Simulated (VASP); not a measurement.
# LaBeGe3 in VASP: single point with r2SCAN

Aim: the single point of LaBeGe3 with r2SCAN.

All numbers are computed with VASP 6.6.1; they aren't measurements. Logs are shortened: lines on timing, memory, paths and dates and some standing lists are left out, and cuts for length are marked.

### 1 The cell of the first run

The typed cell holds 10 atoms: a = 6.096 Å, b = 6.096 Å, c = 5.669 Å, α = 90.00°, β = 90.00°, γ = 60.00°.

### 2 Single point, r2SCAN

File POSCAR:

```
LaBeGe3
1.0
    3.0480230000      5.2793260000      0.0000000000
   -3.0480230000      5.2793260000      0.0000000000
    0.0000000000      0.0000000000      5.6689560000
La Be Ge
2 2 6
Direct
    0.3333000000      0.3334000000      0.7500000000
    0.6666000000      0.6667000000      0.2500000000
    0.0000000000      0.0000000000      0.0000000000
    0.0000000000      0.0000000000      0.5000000000
    0.1933500000      0.1933500000      0.2500000000
    0.8066500000      0.3867000000      0.7500000000
    0.6133000000      0.1933500000      0.2500000000
    0.8066500000      0.8066500000      0.7500000000
    0.1933500000      0.6133000000      0.2500000000
    0.3867000000      0.8066500000      0.7500000000
```

File INCAR.step1:

```
ALGO = Normal
EDIFF = 1E-4
ENCUT = 520
GGA = PE
ISMEAR = 0
KPAR = 2
LASPH = True
LCHARG = False
LREAL = False
LWAVE = True
NBANDS = 66
NELM = 100
PREC = Accurate
SIGMA = 0.0154
```

File INCAR.step2:

```
ALGO = Normal
EDIFF = 1E-6
ENCUT = 520
ISIF = 2
ISMEAR = 0
ISTART = 1
KPAR = 2
LASPH = True
LCHARG = False
LMIXTAU = True
LREAL = False
LWAVE = False
METAGGA = R2SCAN
NBANDS = 66
NELM = 100
PREC = Accurate
SIGMA = 0.0154
```

File KPOINTS:

```
k-points
0
Gamma
  7 7 6
```

Potentials or basis: VASP PAW PBE potentials, release 64 (La, Be, Ge_d).

On the command line:

```bash
> cat potpaw_PBE.64/La/POTCAR potpaw_PBE.64/Be/POTCAR potpaw_PBE.64/Ge_d/POTCAR > POTCAR
> cp INCAR.step1 INCAR
> mpirun -np 2 vasp_std > vasp.out
> cp INCAR.step2 INCAR
> mpirun -np 2 vasp_std > vasp.out
```

OUTCAR:

```text
EDIFF = 1E-6
   ENCUT = 520
   ISIF = 2
   ISMEAR = 0
   ISTART = 1
   LASPH = True
   LREAL = False
   METAGGA = R2SCAN
   NELM = 100
   PREC = Accurate

 ion  position               nearest neighbor table
   1  0.333  0.333  0.750-  10 3.06   8 3.06   6 3.06   6 3.06  10 3.06   8 3.06   9 3.20   9 3.20
                             5 3.20   5 3.20   7 3.20   7 3.20
   2  0.667  0.667  0.250-   9 3.06   5 3.06   7 3.06   7 3.06   9 3.06   5 3.06  10 3.20  10 3.20
                             8 3.20   8 3.20   6 3.20   6 3.20
   3  0.000  0.000  0.000-   5 2.49   8 2.49   7 2.49   6 2.49   9 2.49  10 2.49
   4  0.000  0.000  0.500-   5 2.49   8 2.49   7 2.49   6 2.49   9 2.49  10 2.49
   5  0.193  0.193  0.250-   3 2.49   4 2.49   7 2.56   9 2.56   2 3.06   2 3.06   1 3.20   1 3.20

   6  0.807  0.387  0.750-   3 2.49   4 2.49   8 2.56  10 2.56   1 3.06   1 3.06   2 3.20   2 3.20

   7  0.613  0.193  0.250-   3 2.49   4 2.49   5 2.56   9 2.56   2 3.06   2 3.06   1 3.20   1 3.20

   8  0.807  0.807  0.750-   3 2.49   4 2.49   6 2.56  10 2.56   1 3.06   1 3.06   2 3.20   2 3.20

   9  0.193  0.613  0.250-   3 2.49   4 2.49   5 2.56   7 2.56   2 3.06   2 3.06   1 3.20   1 3.20

  10  0.387  0.807  0.750-   3 2.49   4 2.49   8 2.56   6 2.56   1 3.06   1 3.06   2 3.20   2 3.20

  LATTYP: Found a hexagonal cell.
 ALAT       =     6.0960419309
 C/A-ratio  =     0.9299404539

  Lattice vectors:

 A1 = (   3.0480230000,  -5.2793260000,   0.0000000000)
 A2 = (   3.0480230000,   5.2793260000,   0.0000000000)
 A3 = (   0.0000000000,   0.0000000000,   5.6689560000)

Analysis of symmetry for initial positions (statically):
=====================================================================
 Subroutine PRICEL returns:
 Original cell was already a primitive cell.

 Routine SETGRP: Setting up the symmetry group for a
 hexagonal supercell.

 Subroutine GETGRP returns: Found  4 space group operations
 (whereof  2 operations were pure point group operations)
 out of a pool of 24 trial point group operations.

The static configuration has the point symmetry C_2 .
 The point group associated with its full space group is C_2v.

Analysis of symmetry for dynamics (positions and initial velocities):
=====================================================================
 Subroutine PRICEL returns:
 Original cell was already a primitive cell.

 Routine SETGRP: Setting up the symmetry group for a
 hexagonal supercell.

 Subroutine GETGRP returns: Found  4 space group operations
[... 130 lines left out ...]
   PSTRESS=    0.0 pullay stress
   NELECT =     110.0000    total number of electrons
   NUPDOWN=      -1.0000    fix difference up-down
   EMIN   =  10.00;   EMAX   =-10.00  energy-range for DOS
   EFERMI =   0.00;   METHOD = LEGACY
   ISMEAR =     0;   SIGMA  =   0.02  broadening in eV -4-tet -1-fermi 0-gaus
   EFERMI_NEDOS =   21; number of points for ismear=-14 and -15
   IALGO  =     38    algorithm
   IMIX   =      4    mixing-type and parameters
     AMIX     =   0.40;   BMIX     =  1.00
     AMIX_MAG =   1.60;   BMIX_MAG =  1.00
  volume/ion in A,a.u.               =      18.24       123.12
  Fermi-wavevector in a.u.,A,eV,Ry     =   1.383022  2.613533 26.024546  1.912750
  Thomas-Fermi vector in A             =   2.507659
   LORBIT       =      0    0 simple, 1 ext, 2 COOP (PROOUT), +10 PAW based schemes
   METAGGA = R2SCAN    functional components
   LHFCALC =     F    Hartree Fock is set to
   AEXX    =    0.0000 exact exchange contribution
   IVDW    =     0    specifies the selected vdW correction
   LEPSILON=     F    determine dielectric tensor
   LRPA    =     F    only Hartree local field effects (RPA)
 non-spin polarized calculation
 Gauss-broadening in eV      SIGMA  =   0.02
  energy-cutoff  :      520.00
  volume of cell :      182.44
 maximum number of plane-waves:      4939
 NGX is ok and might be reduce to    48

 number of electron     109.9999934 magnetization

 Free energy of the ion-electron system (eV)
  ---------------------------------------------------
  ext. energy  EPLUGINS =         0.00000000
  ---------------------------------------------------
  free energy    TOTEN  =      -152.79740016 eV

  energy without entropy =     -152.79632293  energy(sigma->0) =     -152.79686154

 E-fermi :   8.2559     XC(G=0): -12.0428

 val. band max:        8.2517966611   @ k =   0.4286  -0.4286   0.5000
 cond. band min:       8.2622082346   @ k =   0.4286  -0.0000   0.3333
 fundamental gap:      0.0104115735
 Fermi energy:         8.2559143643

 k-point     1 :       0.0000    0.0000    0.0000
  band No.  band energies     occupation
      1     -25.3465      2.00000
      2     -25.3163      2.00000
      3     -17.0772      2.00000
      4     -17.0705      2.00000
      5     -17.0352      2.00000
      6     -17.0352      2.00000
[... 1645 lines left out ...]
     65      11.0654      0.00000
     66      11.1810      0.00000

 [... further k-points ...]

------------------------ aborting loop because EDIFF is reached ----------------------------------------

  FORCE on cell =-STRESS in cart. coord.  units (eV):
  Direction    XX          YY          ZZ          XY          YZ          ZX
  --------------------------------------------------------------------------------------
  -------------------------------------------------------------------------------------
  Total        5.5092044      5.5065961      9.8020787      0.0000000      0.0000000      0.0000000
  in kB       48.3804236     48.3575180     86.0793469      0.0000000      0.0000000      0.0000000
  external PRESSURE =      60.9390961 kB  Pullay stress =       0.0000000 kB

 VOLUME and BASIS-vectors are now :
 -----------------------------------------------------------------------------
  energy-cutoff  :      520.00
  volume of cell :      182.44
      direct lattice vectors                 reciprocal lattice vectors
     3.048023000  5.279326000  0.000000000     0.164040757  0.094709059  0.000000000
    -3.048023000  5.279326000  0.000000000    -0.164040757  0.094709059  0.000000000
     0.000000000  0.000000000  5.668956000     0.000000000  0.000000000  0.176399323

 POSITION                                       TOTAL-FORCE (eV/Angst)
 -----------------------------------------------------------------------------------
     -0.00030      3.51973      4.25172         0.001626     -0.000929      0.000000
     -0.00030      7.03893      1.41724         0.001626      0.000929      0.000000
      0.00000      0.00000      0.00000         0.000211      0.000000      0.000000
      0.00000      0.00000      2.83448         0.000211      0.000000      0.000000
      0.00000      2.04152      1.41724        -0.001316     -0.384191     -0.000000
      1.28002      6.30008      4.25172         0.333050     -0.192114      0.000000
      1.28002      4.25857      1.41724         0.333050      0.192114     -0.000000
      0.00000      8.51714      4.25172        -0.001316      0.384191      0.000000
     -1.28002      4.25857      1.41724        -0.333570      0.190903      0.000000
     -1.28002      6.30008      4.25172        -0.333570     -0.190903      0.000000
 -----------------------------------------------------------------------------------
    total drift:                               -0.000264      0.000000      0.000000

  FREE ENERGIE OF THE ION-ELECTRON SYSTEM (eV)
  ---------------------------------------------------
  free  energy   TOTEN  =      -152.7974001584 eV

  energy  without entropy=     -152.7963229307  energy(sigma->0) =     -152.79686154
```

OUTCAR.step1:

```text
EDIFF = 1E-4
   ENCUT = 520
   GGA = PE
   ISMEAR = 0
[... 1919 lines left out ...]
      1.28002      4.25857      1.41724         0.587641      0.338455      0.000000
      0.00000      8.51714      4.25172        -0.001580      0.677597      0.000000
     -1.28002      4.25857      1.41724        -0.588348      0.337201      0.000000
     -1.28002      6.30008      4.25172        -0.588348     -0.337201      0.000000
 -----------------------------------------------------------------------------------
    total drift:                                0.000399     -0.000000      0.000000

  FREE ENERGIE OF THE ION-ELECTRON SYSTEM (eV)
  ---------------------------------------------------
  free  energy   TOTEN  =       -45.7915551709 eV

  energy  without entropy=      -45.7910811443  energy(sigma->0) =      -45.79131816
```

OSZICAR.step1:

```text
N       E                     dE             d eps       ncg     rms          rms(c)
DAV:   1     0.133426080746E+04    0.13343E+04   -0.45934E+04  9130   0.405E+03
DAV:   2     0.385509181238E+03   -0.94875E+03   -0.87430E+03  8560   0.978E+02
DAV:   3     0.246767430633E+02   -0.36083E+03   -0.34272E+03  9320   0.310E+02
DAV:   4    -0.405830638513E+02   -0.65260E+02   -0.62338E+02 12302   0.128E+02
DAV:   5    -0.456394117601E+02   -0.50563E+01   -0.48535E+01 14880   0.394E+01    0.679E+00
DAV:   6    -0.458019557186E+02   -0.16254E+00   -0.46357E+00 15382   0.110E+01    0.380E+00
DAV:   7    -0.457922952718E+02    0.96604E-02   -0.51941E-01 14424   0.452E+00    0.119E+00
DAV:   8    -0.457903227916E+02    0.19725E-02   -0.85489E-02 13608   0.349E+00    0.228E-01
DAV:   9    -0.457909643360E+02   -0.64154E-03   -0.14655E-02 13768   0.211E+00    0.115E-01
DAV:  10    -0.457914568381E+02   -0.49250E-03   -0.57956E-03 15104   0.641E-01    0.377E-02
DAV:  11    -0.457915527427E+02   -0.95905E-04   -0.11269E-03 11176   0.349E-01    0.208E-02
DAV:  12    -0.457915551709E+02   -0.24282E-05   -0.13562E-04  6544   0.362E-01
   1 F= -.45791555E+02 E0= -.45791318E+02  d E =-.474027E-03
```

It took 19 min on 2 MPI ranks of AMD EPYC 9R45 (Zen 5), shared host; peak memory 0.77 GiB.

What came out:

```yaml
Free_energy: -152.7974 eV
Pressure: 6.1 GPa
Largest_force: 0.384 eV/Å
Band_gap_on_the_k_mesh: zero (bands 55 and 56 overlap by 1.86 eV)
```

Forces in eV/Å, atoms in the order of the input:
```
La   0.002 -0.001  0.000
La   0.002  0.001  0.000
Be   0.000  0.000  0.000
Be   0.000  0.000  0.000
Ge  -0.001 -0.384  0.000
Ge   0.333 -0.192  0.000
Ge   0.333  0.192  0.000
Ge  -0.001  0.384  0.000
Ge  -0.334  0.191  0.000
Ge  -0.334 -0.191  0.000
```

Stress tensor (GPa, compression positive):
```
4.84 0.00 0.00
0.00 4.84 0.00
0.00 0.00 8.61
```

Levels at points of the mesh, in eV from the Fermi level:
```tsv
k point	band 52	band 53	band 54	band 55	band 56	band 57	band 58	band 59
(0.00, 0.00, 0.00)	-1.56	-1.56	-1.49	-1.49	0.34	1.45	1.89	2.16
(0.00, 0.00, 0.50)	-3.00	1.20	1.20	1.20	1.20	1.93	1.93	2.39
```

Caveat: the cell stands under pressure; the PAW data sets were made with another functional, which shifts forces and pressure a little; spin-orbit coupling is left out, which moves the levels of the heavy elements.
